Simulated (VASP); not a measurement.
## CaMnSiAgPbBrO (an interface model): single point with PBE

CaMnSiAgPbBrO (an interface model):

```
Pb Ag Br O Si Mn Ca
1.0
    -9.54343   -0.02971    0.06709
     0.01253    4.02422    0.02114
     0.05864   -0.04380   -8.28470
Pb Ag Br O Si Mn Ca
2 2 2 2 2 2 2
Direct
  0.16038 0.19915 0.62274
  0.92544 0.68341 0.85461
  0.73838 0.24363 0.60955
  0.41045 0.77453 0.89131
  0.49724 0.23294 0.63453
  0.66262 0.69959 0.88632
  0.08477 0.28015 0.87376
  0.05849 0.68577 0.60837
  0.57759 0.86780 0.10053
  0.04703 0.25095 0.13216
  0.84265 0.82217 0.19213
  0.98690 0.29367 0.38357
  0.21589 0.73645 0.26467
  0.60176 0.32691 0.27265
```

```yaml
Program: VASP 6.6.1
Task: single point
Functional: PBE
Potentials_or_basis: VASP PAW PBE potentials, release 64 (Pb_d, Ag, Br, O, Si, Mn_pv, Ca_sv)
Cutoff: 520 eV
k_mesh: 2 × 5 × 2, shifted
Occupations: fermi-dirac, width 0.1 eV
Spin: no spin polarisation
Dipole_correction: no
Further_INCAR_settings: ALGO = Normal; EDIFF = 1e-06; NBANDS = 78
```

| Quantity | Value |
| --- | --- |
| Pressure | 8.1 GPa |
| Largest force | 4.280 eV/Å |
| Band gap on the k mesh | 0.04 eV (least direct gap 0.05 eV) |

Forces in eV/Å, atoms in the order of the input:
```
Pb  -1.567 -0.721 -0.571
Pb  -3.398  0.886  0.717
Ag  -3.368 -0.178  0.997
Ag   3.059  0.168  0.255
Br   2.837 -0.088  0.925
Br  -0.343 -1.945  3.224
O   -0.213 -0.901 -2.292
O    0.721  0.186  1.358
Si   1.193  0.080 -2.118
Si   1.907 -0.551  1.808
Mn  -1.803  0.672 -0.722
Mn   2.217  0.168  0.850
Ca  -0.577  0.553 -0.549
Ca  -0.667  1.670 -3.884
```

Stress tensor (GPa, compression positive):
```
11.46  1.54 -0.76
 1.54  6.53 -2.05
-0.76 -2.05  6.27
```

Levels at points of the mesh, in eV from the valence-band top:
```tsv
k point	band 62	band 63	band 64	band 65	band 66	band 67	band 68	band 69
(0.25, 0.10, 0.25)	-0.54	-0.40	-0.16	-0.09	0.06	0.34	0.46	0.65
```

Run time: 8.9 min on 1 thread of Intel Xeon 8481C, with other jobs on the host, peak memory 0.55 GiB.

Caveat: spin-orbit coupling is left out, which moves the levels of the heavy elements; the run has no spin polarisation. Spin polarisation is off, so any magnetic state and its effect on volume and gap are missing.
